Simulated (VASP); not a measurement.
# P (P4_2/mmc) in VASP: notebook

The runs below take P through relaxation of cell and atoms, single point, with PBE.

Program: VASP 6.6.1. These are calculated values, not measurements. Logs are shortened: lines on timing, memory, paths and dates and some standing lists are left out, and cuts for length are marked.

### 1 The cell of the first run

Symmetry: P4_2/mmc, No. 131, tetragonal system. The conventional cell has a = 3.422 Å, b = 3.422 Å, c = 8.658 Å, α = 90.00°, β = 90.00°, γ = 90.00°. Within 2.7 Å of P (site symmetry 2mm) lie 3 P at 2.05 Å. Within 2.7 Å of P (site symmetry -4m2) lie 4 P at 2.05 Å.

The cell was generated, and may not be a known phase.

### 2 Relaxation of cell and atoms, PBE

INCAR

```
ALGO = Normal
EDIFF = 1E-7
EDIFFG = -0.04
ENCUT = 600
GGA = PE
IBRION = 2
ISIF = 3
ISMEAR = 0
LASPH = True
LCHARG = False
LREAL = False
LWAVE = False
NELM = 80
NSW = 90
PREC = Accurate
SIGMA = 0.1
```

KPOINTS

```
k-points
0
Gamma
  6 6 2
```

POSCAR

```
P
1.0
    3.4217912600      0.0000000000      0.0000000000
    0.0000000000      3.4217912600      0.0000000000
    0.0000000000      0.0000000000      8.6579018900
P
6
Direct
    0.0000000000      0.5000000000      0.3813569400
    0.5000000000      0.0000000000      0.1186430600
    0.0000000000      0.5000000000      0.6186430600
    0.5000000000      0.0000000000      0.8813569400
    0.0000000000      0.0000000000      0.7500000000
    0.0000000000      0.0000000000      0.2500000000
```

Potentials or basis: VASP PAW PBE potentials, release 64 (P).

The run is started by

```console
> cat potpaw_PBE.64/P/POTCAR > POTCAR
> mpirun -np 1 vasp_std > vasp.out
```

OUTCAR:

```text
EDIFF = 1E-7
   EDIFFG = -0.04
   ENCUT = 600
   GGA = PE
   IBRION = 2
   ISIF = 3
   ISMEAR = 0
   LASPH = True
   LREAL = False
   NELM = 80
   NSW = 90
   PREC = Accurate

 ion  position               nearest neighbor table
   1  0.000  0.500  0.381-   3 2.05   6 2.05   6 2.05
   2  0.500  0.000  0.119-   4 2.05   6 2.05   6 2.05
   3  0.000  0.500  0.619-   1 2.05   5 2.05   5 2.05
   4  0.500  0.000  0.881-   2 2.05   5 2.05   5 2.05
   5  0.000  0.000  0.750-   3 2.05   4 2.05   3 2.05   4 2.05
   6  0.000  0.000  0.250-   1 2.05   2 2.05   1 2.05   2 2.05

  LATTYP: Found a simple tetragonal cell.
 ALAT       =     3.4217912600
 C/A-ratio  =     2.5302250290

  Lattice vectors:

 A1 = (   3.4217912600,   0.0000000000,   0.0000000000)
 A2 = (   0.0000000000,   3.4217912600,   0.0000000000)
 A3 = (   0.0000000000,   0.0000000000,   8.6579018900)

Analysis of symmetry for initial positions (statically):
=====================================================================
 Subroutine PRICEL returns:
 Original cell was already a primitive cell.

 Routine SETGRP: Setting up the symmetry group for a
 simple tetragonal supercell.

 Subroutine GETGRP returns: Found 16 space group operations
 (whereof  8 operations were pure point group operations)
 out of a pool of 16 trial point group operations.

The static configuration has the point symmetry D_2h.
 The point group associated with its full space group is D_4h.

Analysis of symmetry for dynamics (positions and initial velocities):
=====================================================================
 Subroutine PRICEL returns:
 Original cell was already a primitive cell.

 Routine SETGRP: Setting up the symmetry group for a
 simple tetragonal supercell.

 Subroutine GETGRP returns: Found 16 space group operations
 (whereof  8 operations were pure point group operations)
 out of a pool of 16 trial point group operations.

The dynamic configuration has the point symmetry D_2h.
 The point group associated with its full space group is D_4h.

 Subroutine INISYM returns: Found 16 space group operations
 (whereof  8 operations are pure point group operations),
 and found     1 'primitive' translations

----------------------------------------------------------------------------------------

                                     Primitive cell

  volume of cell :     101.3724

  direct lattice vectors                    reciprocal lattice vectors
     3.421791260  0.000000000  0.000000000     0.292244595  0.000000000  0.000000000
     0.000000000  3.421791260  0.000000000     0.000000000  0.292244595  0.000000000
     0.000000000  0.000000000  8.657901890     0.000000000  0.000000000  0.115501424

  length of vectors
     3.421791260  3.421791260  8.657901890     0.292244595  0.292244595  0.115501424

  position of ions in fractional coordinates (direct lattice)
     0.000000000  0.500000000  0.381356940
     0.500000000  0.000000000  0.118643060
     0.000000000  0.500000000  0.618643060
     0.500000000  0.000000000  0.881356940
     0.000000000  0.000000000  0.750000000
     0.000000000  0.000000000  0.250000000

  ion indices of the primitive-cell ions
   primitive index   ion index
                 1           1
                 2           2
                 3           3
                 4           4
                 5           5
                 6           6

----------------------------------------------------------------------------------------

 KPOINTS: k-points

Automatic generation of k-mesh.
 Grid dimensions read from file:
 generate k-points for:    6    6    2

 Generating k-lattice:

  Cartesian coordinates                     Fractional coordinates (reciprocal lattice)
     0.048707432  0.000000000  0.000000000     0.166666667  0.000000000  0.000000000
     0.000000000  0.048707432  0.000000000     0.000000000  0.166666667  0.000000000
     0.000000000  0.000000000  0.057750712     0.000000000  0.000000000  0.500000000

  Length of vectors
     0.048707432  0.048707432  0.057750712

[... 44 lines left out ...]
  volume of cell :      101.37
 maximum number of plane-waves:      3418
 NGX is ok and might be reduce to    28

--------------------------------------- Ionic step        1  -------------------------------------------

 number of electron      30.0000004 magnetization

 Free energy of the ion-electron system (eV)
  ---------------------------------------------------
  ext. energy  EPLUGINS =         0.00000000
  ---------------------------------------------------
  free energy    TOTEN  =       -26.36379860 eV

  energy without entropy =      -26.35088294  energy(sigma->0) =      -26.35734077

 E-fermi :   8.0634     XC(G=0): -10.2078

 val. band max:        8.0579177295   @ k =   0.3333   0.1667   0.0000
 cond. band min:       8.1182929034   @ k =   0.3333   0.0000   0.5000
 fundamental gap:      0.0603751739
 Fermi energy:         8.0634458114

 k-point     1 :       0.0000    0.0000    0.0000
  band No.  band energies     occupation
      1      -9.5042      2.00000
      2      -8.6553      2.00000
      3      -6.4194      2.00000
      4      -2.8318      2.00000
      5      -2.1156      2.00000
      6       1.5205      2.00000
[... 11 lines left out ...]
     18       8.6306      0.00000
     19       9.2662      0.00000
[... 529 lines left out ...]
  FREE ENERGIE OF THE ION-ELECTRON SYSTEM (eV)
  ---------------------------------------------------
  free  energy   TOTEN  =       -28.5816260258 eV

  energy  without entropy=      -28.5673223349  energy(sigma->0) =      -28.57447418

 E-fermi :   5.1281     XC(G=0):  -9.1435

 val. band max:        5.1096607348   @ k =   0.3333   0.1667   0.5000
 cond. band min:       5.3354807654   @ k =   0.5000   0.5000   0.0000
 fundamental gap:      0.2258200306
 Fermi energy:         5.1281285954

 k-point     1 :       0.0000    0.0000    0.0000
  band No.  band energies     occupation
      1     -10.6175      2.00000
      2     -10.5540      2.00000
      3      -7.0043      2.00000
      4      -6.6217      2.00000
      5      -2.2437      2.00000
      6      -0.5254      2.00000
[... 11 lines left out ...]
     18       5.9755      0.00000
     19       6.1760      0.00000
[... 401 lines left out ...]
      3      -5.4164      2.00000
      4      -5.4164      2.00000
      5      -5.2164      2.00000
      6      -5.2164      2.00000
[... 11 lines left out ...]
     18       5.8205      0.00000
     19       6.6076      0.00000

[... ionic steps 4 to 27 ...]

--------------------------------------- Ionic step       28  -------------------------------------------

 number of electron      30.0000031 magnetization

------------------------ aborting loop because EDIFF is reached ----------------------------------------

  FORCE on cell =-STRESS in cart. coord.  units (eV):
  Direction    XX          YY          ZZ          XY          YZ          ZX
  --------------------------------------------------------------------------------------
  -------------------------------------------------------------------------------------
  Total        0.1470603      0.1470603     -0.1616353      0.0000000      0.0000000      0.0000000
  in kB        1.6662055      1.6662055     -1.8313423      0.0000000      0.0000000      0.0000000
  external PRESSURE =       0.5003563 kB  Pullay stress =       0.0000000 kB
[... 65 lines left out ...]
  energy  without entropy=      -30.6198625548  energy(sigma->0) =      -30.62716982

--------------------------------------- Ionic step       30  -------------------------------------------

 number of electron      30.0000031 magnetization

 Free energy of the ion-electron system (eV)
  ---------------------------------------------------
  ext. energy  EPLUGINS =         0.00000000
  ---------------------------------------------------
  free energy    TOTEN  =       -30.63474827 eV

  energy without entropy =      -30.62009629  energy(sigma->0) =      -30.62742228

 E-fermi :   4.3009     XC(G=0):  -8.5996

 val. band max:        4.2419949982   @ k =   0.3333   0.1667   0.5000
 cond. band min:       4.3313697160   @ k =   0.3333   0.1667   0.0000
 fundamental gap:      0.0893747178
 Fermi energy:         4.3009109828

 k-point     1 :       0.0000    0.0000    0.0000
  band No.  band energies     occupation
      1     -11.5013      2.00000
      2     -11.4890      2.00000
      3      -7.8567      2.00000
      4      -7.7707      2.00000
      5      -2.7369      2.00000
      6      -2.2050      2.00000
[... 11 lines left out ...]
     18       5.4327      0.00000
     19       5.6254      0.00000
[... 449 lines left out ...]
  FREE ENERGIE OF THE ION-ELECTRON SYSTEM (eV)
  ---------------------------------------------------
  free  energy   TOTEN  =       -30.6347482654 eV

  energy  without entropy=      -30.6200962850  energy(sigma->0) =      -30.62742228

 reached required accuracy - stopping structural energy minimisation
```

Run time: 13 min. Hardware: 1 thread of Oxide Virtual Turin-like, shared host; peak memory 0.2 GiB.

What came out:

* Free energy: -30.6347 eV
* Relaxed volume: 23.57 Å³/atom
* Relaxed cell: a = 3.202 Å, b = 3.202 Å, c = 13.790 Å, α = 90.00°, β = 90.00°, γ = 90.00°
* Space group after relaxing (to 0.1 Å): P4_2/mmc (No. 131)
* Energy gained by relaxing: 711.8 meV/atom
* Ionic steps: 30
* Pressure after relaxing: 0.1 GPa
* Largest force after relaxing: 0.010 eV/Å
* Band gap on the k mesh: zero (bands 15 and 16 overlap by 3.42 eV)

Forces in eV/Å, atoms in the order of the input:
```
P    0.000  0.000 -0.010
P    0.000  0.000  0.010
P    0.000  0.000  0.010
P    0.000  0.000 -0.010
P    0.000  0.000  0.000
P    0.000  0.000  0.000
```

Step by step:
| step | energy change (eV) | largest force (eV/Å) | pressure (GPa) | volume (Å³) |
| --- | --- | --- | --- | --- |
| 1 | 0.0000 | 0.8164 | 24.48 | 101.37 |
| 2 | -2.1828 | 0.0473 | -2.59 | 144.03 |
| 3 | -2.2178 | 0.0511 | 0.19 | 135.96 |
| 4 | -2.2234 | 0.0556 | -0.66 | 138.28 |
| 5 | -2.3753 | 0.1377 | -1.40 | 137.56 |
| 6 | -2.8212 | 0.3809 | -4.20 | 135.02 |
| 7 | -3.0608 | 1.8842 | -7.01 | 127.31 |
| 8 | -3.1731 | 1.1034 | -6.23 | 131.97 |
| 9 | -3.2109 | 1.2962 | -6.69 | 130.81 |
| 10 | -3.2419 | 1.3616 | -6.59 | 129.94 |
| 11 | -3.2841 | 1.5060 | -6.26 | 128.17 |
| 12 | -3.3029 | 1.7304 | -5.37 | 124.55 |
| 13 | -3.3076 | 1.6379 | -5.82 | 126.25 |
| 14 | -3.3898 | 1.5545 | -5.13 | 125.06 |
| 15 | -3.5858 | 1.2401 | -2.78 | 121.53 |
| 16 | -3.7056 | 0.3738 | 3.36 | 114.67 |
| 17 | -3.7142 | 0.5908 | 1.84 | 116.13 |
| 18 | -3.7143 | 0.5627 | 2.04 | 115.93 |
| 19 | -3.7354 | 0.5274 | 1.99 | 116.44 |
| 20 | -3.7956 | 0.4773 | 2.02 | 117.99 |
| 21 | -3.9062 | 0.3260 | 1.92 | 121.12 |
| 22 | -4.0049 | 0.2976 | 1.78 | 127.54 |
| 23 | -4.0408 | 0.2481 | 1.18 | 129.01 |
| 24 | -4.1122 | 0.0963 | -0.38 | 133.46 |
| 25 | -4.1409 | 0.1967 | -2.67 | 142.52 |
| 26 | -4.1997 | 0.1569 | -2.03 | 142.29 |
| 27 | -4.2657 | 0.0788 | -0.56 | 141.68 |
| 28 | -4.2707 | 0.0504 | 0.05 | 141.41 |
| 29 | -4.2707 | 0.0532 | -0.01 | 141.44 |
| 30 | -4.2709 | 0.0098 | 0.10 | 141.41 |

Final structure:
```yaml
crystal:
  lattice:
    - [3.20230, 0.00000, 0.00000]
    - [0.00000, 3.20230, 0.00000]
    - [0.00000, 0.00000, 13.78990]
  atoms:
    - { symbol: P, position: [0.00000, 0.50000, 0.35776] }
    - { symbol: P, position: [0.50000, 0.00000, 0.14224] }
    - { symbol: P, position: [0.00000, 0.50000, 0.64224] }
    - { symbol: P, position: [0.50000, 0.00000, 0.85776] }
    - { symbol: P, position: [0.00000, 0.00000, 0.75000] }
    - { symbol: P, position: [0.00000, 0.00000, 0.25000] }
```

Levels at points of the mesh, in eV from the Fermi level:
```tsv
k point	band 12	band 13	band 14	band 15	band 16	band 17
(0.00, 0.00, 0.00)	-2.42	0.65	0.65	0.70	0.70	1.12
(0.50, 0.00, 0.00)	-2.51	-2.50	-2.26	0.96	1.68	1.73
(0.50, 0.50, 0.00)	-3.61	-3.48	-3.48	-2.15	-2.00	0.41
(0.00, 0.00, 0.50)	-2.98	0.66	0.66	0.69	0.69	1.12
(0.50, 0.00, 0.50)	-2.51	-2.50	-2.41	1.33	1.52	1.68
(0.50, 0.50, 0.50)	-3.65	-3.49	-3.49	-2.07	-2.07	0.59
```

Caveat: the k points lie up to 0.33 Å⁻¹ apart in the final cell, too coarse for converged energies and pressures of a metal; the volume moved by over 15 % at a fixed basis, so the end points are rough; this functional lacks dispersion, which binds layers or chains, so the pressure and a relaxed spacing across them are unreliable.

### 3 Single point, PBE

This run uses another cell than the first one, of 25.61 Å³/atom.

INCAR

```
ALGO     = Fast           # electronic algorithm
EDIFF    = 1E-7           # SCF threshold, eV
ENCUT    = 520            # plane-wave cutoff, eV
GGA      = PE             # functional
ISIF     = 2              # what is computed and relaxed
ISMEAR   = 0              # smearing method
LASPH    = T              # aspherical terms in the spheres
LCHARG   = F              # write CHGCAR
LREAL    = F              # projectors in reciprocal space
LWAVE    = F              # write WAVECAR
NBANDS   = 24             # bands
NELM     = 100            # most SCF steps
PREC     = Accurate       # precision mode
SIGMA    = 0.1            # smearing width, eV
```

KPOINTS

```
k-points
0
Gamma
  12 12 4
```

POSCAR

```
P
1.0
    3.2022223256      0.0000000000      0.0000000000
    0.0000000000      3.2022223256      0.0000000000
    0.0000000000      0.0000000000     14.9863159588
P
6
Direct
    0.0000000000      0.5000000000      0.3493990657
    0.5000000000      0.0000000000      0.1506009343
    0.0000000000      0.5000000000      0.6506009343
    0.5000000000      0.0000000000      0.8493990657
    0.0000000000      0.0000000000      0.7500000000
    0.0000000000      0.0000000000      0.2500000000
```

Potentials or basis: VASP PAW PBE potentials, release 64 (P).

The run is started by

```console
> cat potpaw_PBE.64/P/POTCAR > POTCAR
> mpirun -np 1 vasp_std > vasp.out
```

It took 5.4 min on 1 thread of Oxide Virtual Turin-like, shared host; peak memory 0.33 GiB.

It converged, with:

* Free energy: -30.7451 eV
* Pressure: -0.2 GPa
* Largest force: 0.060 eV/Å
* Band gap on the k mesh: zero (bands 15 and 16 overlap by 3.46 eV)

Forces on the atoms (eV/Å):
```
P    0.000  0.000 -0.060
P    0.000  0.000  0.060
P    0.000  0.000  0.060
P    0.000  0.000 -0.060
P    0.000  0.000  0.000
P    0.000  0.000  0.000
```

Stress tensor (GPa, compression positive):
```
-0.17  0.00  0.00
 0.00 -0.17  0.00
 0.00  0.00 -0.37
```

Levels at points of the mesh, in eV from the Fermi level:
| k point | band 12 | band 13 | band 14 | band 15 | band 16 | band 17 | band 18 | band 19 |
| --- | --- | --- | --- | --- | --- | --- | --- | --- |
| (0.00, 0.00, 0.00) | -2.90 | 0.51 | 0.51 | 0.52 | 0.52 | 0.97 | 0.97 | 1.20 |
| (0.50, 0.00, 0.00) | -2.66 | -2.66 | -2.59 | 0.99 | 1.52 | 1.55 | 1.56 | 2.57 |
| (0.50, 0.50, 0.00) | -3.78 | -3.75 | -3.75 | -2.26 | -2.20 | 0.34 | 0.48 | 1.45 |
| (0.00, 0.00, 0.50) | -3.17 | 0.51 | 0.51 | 0.52 | 0.52 | 0.97 | 0.97 | 1.38 |
| (0.50, 0.00, 0.50) | -2.66 | -2.66 | -2.64 | 1.20 | 1.28 | 1.55 | 1.56 | 2.57 |
| (0.50, 0.50, 0.50) | -3.79 | -3.76 | -3.76 | -2.23 | -2.23 | 0.41 | 0.41 | 1.48 |

Caveat: this functional lacks dispersion, which binds layers or chains, so the pressure and a relaxed spacing across them are unreliable.

### 4 Relaxation of cell and atoms, PBE

This run uses another cell than the first one, of 23.71 Å³/atom.

INCAR

```
ALGO = Fast
EDIFF = 1E-6
EDIFFG = -0.01
ENCUT = 600
GGA = PE
IBRION = 2
ISIF = 3
ISMEAR = 0
LASPH = T
LCHARG = F
LREAL = F
LWAVE = F
NELM = 80
NSW = 100
PREC = Accurate
SIGMA = 0.1
```

KPOINTS is that of step 3.

POSCAR

```
P
1.0
    3.2069561001      0.0000000000      0.0000000000
    0.0000000000      3.2069561001      0.0000000000
    0.0000000000      0.0000000000     13.8303422847
P
6
Direct
    0.0000000000      0.5000000000      0.3576824224
    0.5000000000      0.0000000000      0.1423175776
    0.0000000000      0.5000000000      0.6423175776
    0.5000000000      0.0000000000      0.8576824224
    0.0000000000      0.0000000000      0.7500000000
    0.0000000000      0.0000000000      0.2500000000
```

The run is started by

```console
> cat potpaw_PBE.64/P/POTCAR > POTCAR
> mpirun -np 1 vasp_std > vasp.out
```

It took 32 min on 1 thread of Oxide Virtual Turin-like, shared host; peak memory 0.38 GiB.

Results (log left out):

```
Free energy                           : -30.7452 eV
Relaxed volume                        : 25.25 Å³/atom
Relaxed cell                          : a = 3.198 Å, b = 3.198 Å, c = 14.809 Å, α = 90.00°, β = 90.00°, γ = 90.00°
Space group after relaxing (to 0.1 Å) : P4_2/mmc (No. 131)
Energy gained by relaxing             : 2.6 meV/atom
Ionic steps                           : 16
Pressure after relaxing               : 0.1 GPa
Band gap on the k mesh                : zero (bands 15 and 16 overlap by 3.47 eV)
```

Step by step:
```
step  energy change (eV)  largest force (eV/Å)  pressure (GPa)  volume (Å³)
   1              0.0000                0.0848           -0.25       142.24
   2             -0.0012                0.0115            0.29       141.49
   3             -0.0013                0.0070            0.18       141.63
   4             -0.0024                0.0427            0.17       141.79
   5             -0.0028                0.0786            0.16       141.95
   6             -0.0037                0.0756            0.15       142.24
   7             -0.0060                0.0616            0.13       143.12
   8             -0.0098                0.0325            0.11       144.87
   9             -0.0137                0.0427            0.11       148.40
  10             -0.0141                0.0721            0.13       149.80
  11             -0.0151                0.0082           -0.06       150.75
  12             -0.0152                0.0233           -0.15       151.22
  13             -0.0154                0.0233           -0.09       151.32
  14             -0.0156                0.0230           -0.01       151.47
  15             -0.0156                0.0023            0.06       151.49
  16             -0.0156                0.0006            0.06       151.49
```

Final structure:
```
P
1.0
     3.19835    0.00000    0.00000
     0.00000    3.19835    0.00000
     0.00000    0.00000   14.80875
P
6
Direct
  0.00000 0.50000 0.35039
  0.50000 0.00000 0.14961
  0.00000 0.50000 0.64961
  0.50000 0.00000 0.85039
  0.00000 0.00000 0.75000
  0.00000 0.00000 0.25000
```

Levels at points of the mesh, in eV from the Fermi level:
```csv
k point,band 13,band 14,band 15,band 16,band 17,band 18
"(0.00, 0.00, 0.00)",0.51,0.51,0.53,0.53,0.96,0.96
"(0.50, 0.00, 0.00)",-2.67,-2.58,0.98,1.55,1.56,1.57
"(0.50, 0.50, 0.00)",-3.75,-3.75,-2.27,-2.21,0.34,0.51
"(0.00, 0.00, 0.50)",0.51,0.51,0.52,0.52,0.96,0.96
"(0.50, 0.00, 0.50)",-2.67,-2.64,1.20,1.30,1.55,1.57
"(0.50, 0.50, 0.50)",-3.75,-3.75,-2.24,-2.24,0.42,0.42
```

Caveat: this functional lacks dispersion, which binds layers or chains, so the pressure and a relaxed spacing across them are unreliable.

### 5 Summary

```csv
task,cell,k mesh,cutoff (eV),gap on the mesh (eV),pressure (GPa),relaxed volume (Å³/atom),largest force (eV/Å)
relaxation of cell and atoms,"relaxed from a = 3.422, b = 3.422, c = 8.658 Å, 6 atoms, atomic positions A",6 × 6 × 2,600,none,0.1,23.57,0.01
single point,"a = 3.202, b = 3.202, c = 14.986 Å, 6 atoms, atomic positions B",12 × 12 × 4,520,none,-0.2,-,0.06
relaxation of cell and atoms,"relaxed from a = 3.207, b = 3.207, c = 13.830 Å, 6 atoms, atomic positions C",12 × 12 × 4,600,none,0.1,25.25,-
```

Alike in all rows: level PBE; potentials or basis VASP PAW PBE potentials, release 64 (P); no spin polarisation; smearing gaussian 0.1 eV.

Caveats: some runs use coarse meshes; this functional lacks dispersion, which binds layers or chains, so the pressure and a relaxed spacing across them are unreliable; the volume moved by over 15 % at a fixed basis, so the end points are rough (at least some runs).

Absolute energies hang on the potentials; compare differences alone.

The gap in the log of VASP goes by the Fermi energy; the results here count the filled bands.